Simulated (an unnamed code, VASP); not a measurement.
**One calculation of GeAs5, two programs**

```
Ge As
1.0
     4.85140    0.00000    0.00000
    -2.42570    4.20143    0.00000
     0.00000    0.00000    9.73427
Ge As
1 5
Cartesian
  0.0000 0.0000 0.0000
  0.0000 0.0000 4.8671
  0.0000 2.8010 0.0000
  2.4257 1.4005 0.0000
  0.0000 0.0000 7.1458
  0.0000 0.0000 2.5885
```

Alike in both runs: functional PBE; k mesh 12 × 12 × 4; occupations gaussian, width 0.1 eV; no spin polarisation.

The unnamed code relaxed the structure, and its values are those at the end. VASP's run is a single point on that final structure, the one shown.

|  | VASP | unnamed code |
| --- | --- | --- |
| version | VASP 6.6.1 | unnamed code |
| potentials or method | VASP PAW PBE potentials, release 64 (Ge_d, As) | scalar-relativistic, plane waves, PAW |
| plane-wave cutoff (eV) | 520 | 420 |
| valence electrons in the cell | 39 | 89 |

VASP gave:

* gap on the k mesh at the Fermi level (eV): none
* pressure (GPa): 0.1
* rms of the force components (eV/Å): 0.017

Estimate the unnamed code's values.

gap on the k mesh at the Fermi level (eV): none; pressure (GPa): 0.0; rms of the force components (eV/Å): 0.000.

A gap of «none» marks a metal or a gap that the smearing closes. The functional is the same, so the differences come from potentials, cutoffs and numerics. VASP's potentials hold 39 valence electrons a cell and the unnamed code's 89, so a difference there can come from the potentials and not from the codes.

Cost of the runs:

- unnamed code: 147 s of wall time on 1 thread of an Intel Xeon 6975P-C (Granite Rapids), started by `dft run input.yaml --threads 1 --pin off --max-ram 2560MiB --backend cpu --events-out ev --progress --plain --runs-dir out`.

Each run was timed once on a host shared with other jobs, which can slow it. The unnamed code's time covers its whole relaxation, of 6 steps. The unnamed code was a development build. These times show the scale of the cost.
